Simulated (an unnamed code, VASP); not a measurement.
**One calculation of HfO2, two programs**

File POSCAR:

```
HfO2
1.0
    4.9631021483     -0.1003597922      0.0428116023
   -0.1003597922      4.6737138649      0.1892763617
    0.0285089912      0.1260424241      3.6401733971
Hf O
2 4
Direct
   -0.0078244057     -0.0453773290      0.0055359267
    0.5144724190      0.5326972785      0.4524810137
    0.2025335424      0.7807512812      0.5194215077
    0.2833746697      0.3025576702      0.0244741033
    0.6933138528      0.7226317161     -0.0113179149
    0.8141299218      0.2067393830      0.5094053636
```

Contents of INCAR.step1:

```
SYSTEM = HfO2
PREC = Accurate
ENCUT = 520
ISMEAR = 0
SIGMA = 0.05
LREAL = .False.
LASPH = .True.
NELM = 80
NBANDS = 31
GGA = PE
ALGO = Normal
EDIFF = 1E-4
LWAVE = .True.
LCHARG = .False.
```

The input INCAR.step2:

```
SYSTEM = HfO2
PREC = Accurate
ENCUT = 520
EDIFF = 1E-7
ISMEAR = 0
SIGMA = 0.05
LREAL = .False.
LASPH = .True.
NELM = 80
ALGO = Normal
ISIF = 2
LWAVE = .False.
LCHARG = .False.
METAGGA = R2SCAN
LMIXTAU = .True.
NBANDS = 31
ISTART = 1
```

The input KPOINTS:

```
Automatic mesh
0
Gamma
  6 6 8
  0 0 0
```

Input for the unnamed code:

```yaml
crystal:
  lattice:
    - [4.9631021483, -0.1003597922, 0.0428116023]
    - [-0.1003597922, 4.6737138649, 0.1892763617]
    - [0.0285089912, 0.1260424241, 3.6401733971]
  atoms:
    - { symbol: Hf, position: [-0.0078244057, -0.045377329, 0.0055359267] }
    - { symbol: Hf, position: [0.514472419, 0.5326972785, 0.4524810137] }
    - { symbol: O, position: [0.2025335424, 0.7807512812, 0.5194215077] }
    - { symbol: O, position: [0.2833746697, 0.3025576702, 0.0244741033] }
    - { symbol: O, position: [0.6933138528, 0.7226317161, -0.0113179149] }
    - { symbol: O, position: [0.8141299218, 0.206739383, 0.5094053636] }
basis:
  ecutwfc: 500
kpoints:
  mp_grid: { grid: [6, 6, 8] }
hamiltonian:
  xc: r2scan
scf:
  occupations: { method: gaussian, width: 0.05 }
output:
  forces: true
  stress: true
  eigenvalues: true
```

Change from the starting cell: all atoms moved at random (sigma 0.1 Å a component), cell strained at random (sigma 0.05).

Alike in both runs: task single point; functional r2SCAN; k mesh 6 × 6 × 8; occupations gaussian, width 0.05 eV; no spin polarisation.

```csv
,VASP,unnamed code
version,VASP 6.6.1,unnamed code
potentials or method,"VASP PAW PBE potentials, release 64 (Hf_pv, O)","scalar-relativistic, plane waves, PAW"
plane-wave cutoff (eV),520,500
valence electrons in the cell,44,76
```

```tsv
	VASP	unnamed code	unnamed code less VASP
gap on the k mesh at the Fermi level (eV)	2.88	2.92	+0.040
least direct gap on the mesh (eV)	2.88	2.92	+0.040
pressure (GPa)	-16.9	-14.7	+2.21
traceless stress, the component that is largest in VASP (GPa)	-18.92	-18.86	+0.062
rms of the force components (eV/Å)	2.559	2.581	+0.0211
```

VASP's potentials were made for PBE, not for r2SCAN. Atom by atom the forces differ by 0.048 eV/Å (rms over components). VASP's potentials hold 44 valence electrons a cell and the unnamed code's 76, so a difference there can come from the potentials and not from the codes.

Neither program's run includes spin-orbit coupling.

Time and hardware:

|  | unnamed code | VASP |
| --- | --- | --- |
| wall time | 22 s | not given |
| run on | 2 threads | 1 core |
| processor | AMD EPYC 9R45 (Zen 5) | Intel Xeon Platinum 8488C (Sapphire Rapids) |
| launch command | `dft run input.yaml --threads 2 --pin off --max-ram 5120MiB --backend cpu --events-out ev --progress --plain --runs-dir out` | `mpirun -np 1 vasp_std > vasp.out` |

Each run was timed once on a shared host, so it is rough. A run may also have computed things that aren't shown. The unnamed code was a development build.
